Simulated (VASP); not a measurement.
Here is a VASP 6.6.1 calculation.

Contents of INCAR:

```
SYSTEM = Mg7Cr16O32
PREC     = Accurate       ! precision mode
ENCUT    = 520            ! plane-wave cutoff, eV
EDIFF    = 1E-6           ! SCF threshold, eV
ISMEAR   = 0              ! smearing method
SIGMA    = 0.02           ! smearing width, eV
LREAL    = Auto         
LASPH    = .True.         ! aspherical terms in the spheres
NELM     = 200            ! most SCF steps
ALGO     = Normal         ! electronic algorithm
ISIF     = 2              ! what is computed and relaxed
LWAVE    = .False.        ! write WAVECAR
LCHARG   = .False.        ! write CHGCAR
ISPIN    = 2              ! spin polarisation
MAGMOM   = 0 0 0 0 0 0 0 3 3 3 3 -3 -3 -3 -3 3 3 3 3 -3 -3 -3 -3 0 0 0 0 0 0 0 0 0 0 0 0 0 0 0 0 0 0 0 0 0 0 0 0 0 0 0 0 0 0 0 0 ! initial moments
LORBIT   = 11             ! projections on sites
LMAXMIX  = 4              ! l up to which the mixer works
LDAU     = .True.         ! DFT+U
LDAUTYPE = 2            
LDAUL    = -1 2 -1        ! shell
LDAUU    = 0 3.7 0        ! U, eV
LDAUJ    = 0 0 0        
LDAUPRINT= 1            
GGA      = PE             ! functional
NELECT   = 400.0        
NBANDS   = 236            ! bands
GGA_COMPAT= .False.
```

File KPOINTS:

```
regular mesh
0
Gamma
  1 1 1
  0 0 0
```

File POSCAR:

```
Mg7Cr16O32
1.0
    8.5106352000      0.0000000000      0.0000000000
    0.0000000000      8.5106352000      0.0000000000
    0.0000000000      0.0000000000      8.5106352000
Mg Cr O
7 16 32
Direct
    0.5000000000      0.5000000000     -0.0000000010
    0.5000000000      0.0000000000      0.5000000020
    0.0000000000      0.5000000000      0.5000000020
    0.2449567534      0.2449567534      0.2447501569
    0.7550432466      0.7550432466      0.2447501569
    0.7550432480      0.2449567520      0.7552498454
    0.2449567520      0.7550432480      0.7552498454
    0.6246815698      0.6246815698      0.6247365787
    0.1254073723      0.1254073723      0.6266336040
    0.1255027066      0.6268216631      0.1255502799
    0.6268216631      0.1255027066      0.1255502799
    0.6246815695      0.3753184305      0.3752634215
    0.1254073716      0.8745926284      0.3733663961
    0.1255027054      0.3731783381      0.8744497183
    0.6268216619      0.8744972946      0.8744497183
    0.3753184302      0.3753184302      0.6247365787
    0.8745926277      0.8745926277      0.6266336040
    0.8744972934      0.3731783369      0.1255502799
    0.3731783369      0.8744972934      0.1255502799
    0.3753184305      0.6246815695      0.3752634215
    0.8745926284      0.1254073716      0.3733663961
    0.8744972946      0.6268216619      0.8744497183
    0.3731783381      0.1255027054      0.8744497183
    0.8543215246      0.8543215246      0.8551793536
    0.3660138360      0.3660138360      0.8626898211
    0.3655657231      0.8621127163      0.3665368342
    0.8621127163      0.3655657231      0.3665368342
    0.3855037672      0.6144962328      0.6152458257
    0.8871492698      0.1128507302      0.6149826112
    0.8871382197      0.6142069336      0.1135417779
    0.3857930664      0.1128617803      0.1135417779
    0.6339861640      0.6339861640      0.8626898211
    0.1456784754      0.1456784754      0.8551793536
    0.1378872837      0.6344342769      0.3665368342
    0.6344342769      0.1378872837      0.3665368342
    0.6144962328      0.3855037672      0.6152458257
    0.1128507302      0.8871492698      0.6149826112
    0.1128617803      0.3857930664      0.1135417779
    0.6142069336      0.8871382197      0.1135417779
    0.8621127162      0.6344342776      0.6334631652
    0.3655657224      0.1378872838      0.6334631652
    0.3660138376      0.6339861624      0.1373101791
    0.8543215249      0.1456784751      0.1448206469
    0.3855037678      0.3855037678      0.3847541759
    0.8871492688      0.8871492688      0.3850173899
    0.8871382191      0.3857930659      0.8864582207
    0.3857930659      0.8871382191      0.8864582207
    0.6344342776      0.8621127162      0.6334631652
    0.1378872838      0.3655657224      0.6334631652
    0.1456784751      0.8543215249      0.1448206469
    0.6339861624      0.3660138376      0.1373101791
    0.6144962322      0.6144962322      0.3847541759
    0.1128507312      0.1128507312      0.3850173899
    0.1128617809      0.6142069341      0.8864582207
    0.6142069341      0.1128617809      0.8864582207
```

Potentials or basis: VASP PAW PBE potentials, release 64 (Mg, Cr_pv, O).

Command:

```bash
$ cat potpaw_PBE.64/Mg/POTCAR potpaw_PBE.64/Cr_pv/POTCAR potpaw_PBE.64/O/POTCAR > POTCAR
$ mpirun -np 1 vasp_gam > vasp.out
```

**Question.** Predict the site moments.

**Answer.** Mg +0.00, -0.00 (each value once); Cr +2.93, +2.92, -2.93, -2.92 (each value once); O +0.01, -0.01 (each value once) μB.

**Question.** Predict the net moment.

**Answer.** 0.00 μB per cell.

Forces in eV/Å, atoms in the order of the input:
```
Mg   0.000  0.000  0.000
Mg   0.000  0.000  0.000
Mg   0.000  0.000  0.000
Mg  -0.002 -0.002 -0.001
Mg   0.002  0.002 -0.001
Mg   0.002 -0.002  0.001
Mg  -0.002  0.002  0.001
Cr  -0.009 -0.009 -0.010
Cr  -0.006 -0.006 -0.069
Cr  -0.006 -0.082 -0.007
Cr  -0.082 -0.006 -0.007
Cr  -0.009  0.009  0.010
Cr  -0.006  0.006  0.069
Cr  -0.006  0.082  0.007
Cr  -0.082  0.006  0.007
Cr   0.009  0.009 -0.010
Cr   0.006  0.006 -0.069
Cr   0.006  0.082 -0.007
Cr   0.082  0.006 -0.007
Cr   0.009 -0.009  0.010
Cr   0.006 -0.006  0.069
Cr   0.006 -0.082  0.007
Cr   0.082 -0.006  0.007
O    0.152  0.152  0.140
O    0.127  0.127  0.127
O    0.132  0.134  0.122
O    0.134  0.132  0.122
O   -0.118  0.118  0.108
O   -0.139  0.139  0.062
O   -0.138  0.067  0.128
O   -0.067  0.138  0.128
O   -0.127 -0.127  0.127
O   -0.152 -0.152  0.140
O   -0.134 -0.132  0.122
O   -0.132 -0.134  0.122
O    0.118 -0.118  0.108
O    0.139 -0.139  0.062
O    0.138 -0.067  0.128
O    0.067 -0.138  0.128
O    0.134 -0.132 -0.122
O    0.132 -0.134 -0.122
O    0.127 -0.127 -0.127
O    0.152 -0.152 -0.140
O   -0.118 -0.118 -0.108
O   -0.139 -0.139 -0.062
O   -0.138 -0.067 -0.128
O   -0.067 -0.138 -0.128
O   -0.132  0.134 -0.122
O   -0.134  0.132 -0.122
O   -0.152  0.152 -0.140
O   -0.127  0.127 -0.127
O    0.118  0.118 -0.108
O    0.139  0.139 -0.062
O    0.138  0.067 -0.128
O    0.067  0.138 -0.128
```

Caveat: the k points lie up to 0.74 Å⁻¹ apart; the cell carries a net charge on a neutralising background, which shifts energy and pressure. The state reached can hang on the start; a lower one may exist.

Run time: the PBE+U single point behind this (55 atoms in its input) took 5.6 min of wall time on one MPI rank of AMD EPYC 9R45 (Zen 5). The host was shared with other jobs, which can slow a run.
